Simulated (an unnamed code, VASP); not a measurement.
## TaSi2: VASP beside the unnamed code

INCAR

```
SYSTEM = TaSi2
  ALGO = Normal
  EDIFF = 1E-7
  EDIFFG = -0.04
  ENCUT = 600
  GGA = PE
  IBRION = 2
  ISIF = 3
  ISMEAR = 0
  LASPH = .True.
  LCHARG = .False.
  LREAL = .False.
  LWAVE = .False.
  NELM = 100
  NSW = 90
  PREC = Accurate
  SIGMA = 0.1
```

File KPOINTS:

```
k-points
0
Gamma
  4 4 6
  0 0 0
```

Contents of POSCAR:

```
TaSi2
1.0
    2.3907839700     -3.5362428400      0.0000000000
    2.3907839700      3.5362428400      0.0000000000
    0.0000000000      0.0000000000      3.1381873900
Ta Si
1 2
Direct
    0.5000000000      0.5000000000      0.0000000000
    0.8535967400      0.1464032600      0.5000000000
    0.1464032600      0.8535967400      0.5000000000
```

Input for the unnamed code:

```yaml
crystal:
  lattice:
    - [2.39078397, -3.53624284, 0.0]
    - [2.39078397, 3.53624284, 0.0]
    - [0.0, 0.0, 3.13818739]
  atoms:
    - { symbol: Ta, position: [0.5, 0.5, 0.0] }
    - { symbol: Si, position: [0.85359674, 0.14640326, 0.5] }
    - { symbol: Si, position: [0.14640326, 0.85359674, 0.5] }
basis:
  ecutwfc: 420
kpoints:
  mp_grid: { grid: [4, 4, 6] }
hamiltonian:
  xc: pbe
scf:
  occupations: { method: gaussian, width: 0.1 }
  lower_state_search: "off"
output:
  forces: true
  stress: true
  eigenvalues: true
relax:
  adjacent_minimum: "off"
  f_tol: 0.04
  max_steps: 70
  cell: { stress_tol: 0.4 }
```

Alike in both runs: task relaxation of cell and atoms; functional PBE; k mesh 4 × 4 × 6; occupations gaussian, width 0.1 eV; no spin polarisation.

```csv
,VASP,unnamed code
version,VASP 6.6.1,unnamed code
potentials or method,"VASP PAW PBE potentials, release 64 (Ta_pv, Si), cutoff 600 eV","scalar-relativistic, plane waves, PAW"
valence electrons in the cell,19,21
```

```tsv
	VASP	unnamed code	unnamed code less VASP
gap on the k mesh at the Fermi level, each at its own relaxed structure (eV)	none	none	-
relaxed volume (Å³/atom)	14.84	14.81	-0.032
relaxed length of the cell vector where the two differ most in proportion (Å)	4.437	4.431	-0.0051
```

A gap of «none» marks a metal or a gap that the smearing closes. VASP's potentials hold 19 valence electrons a cell and the unnamed code's 21, so a difference there can come from the potentials and not from the codes.

The k mesh is coarse, so the values compare programs but aren't converged. Spin-orbit coupling is off throughout. Noted on VASP's run: the volume moved by over 15 %.

Cost of the runs:

|  | VASP | unnamed code |
| --- | --- | --- |
| wall time | not given | 8.1 s |
| run on | 1 core | 1 thread |
| processor | Intel Xeon 8259CL | Intel Xeon 6975P-C (Granite Rapids) |
| launch command | `mpirun -np 1 vasp_std > vasp.out` | `dft run input.yaml --threads 1 --pin off --max-ram 2560MiB --backend cpu --events-out ev --progress --plain --runs-dir out` |

Each run was timed once on a host shared with other jobs, which can slow it. The unnamed code's time covers its whole relaxation, of 10 steps. The unnamed code was a development build. These times show the scale of the cost.
